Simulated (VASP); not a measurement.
The system is MgSe.

```
Mg Se
1.0
     0.00000    2.97354    2.97354
     2.97354    0.00000    2.97354
     2.97354    2.97354    0.00000
Mg Se
1 1
Cartesian
  0.0000 0.0000 0.0000
  1.4868 1.4868 1.4868
```

Base run:

- Program: VASP 6.6.1
- Functional: PBE
- Potentials or basis: VASP PAW PBE potentials, release 64 (Mg, Se)
- Cutoff: 600 eV
- k mesh: 6 × 6 × 6
- Occupations: gaussian, width 0.01 eV
- Spin: no spin polarisation

Its results: band gap on the k mesh 2.64 eV; pressure 1.1 GPa.

The run is repeated on the same cell with these changes: functional from PBE to r2SCAN; cutoff from 600 eV to 660 eV. What comes out?

Band gap on the k mesh 3.32 eV; pressure -0.2 GPa.

Caveats: the PAW data sets were made with another functional, which shifts forces and pressure a little (at least some runs).

Time and hardware: of two timed runs behind this (inputs of 2 atoms), the shorter needed 6.5 s of wall time and the longer 35 s, on one MPI rank of Intel Xeon 6975P-C (Granite Rapids). The hosts were shared with other jobs, which can slow a run.
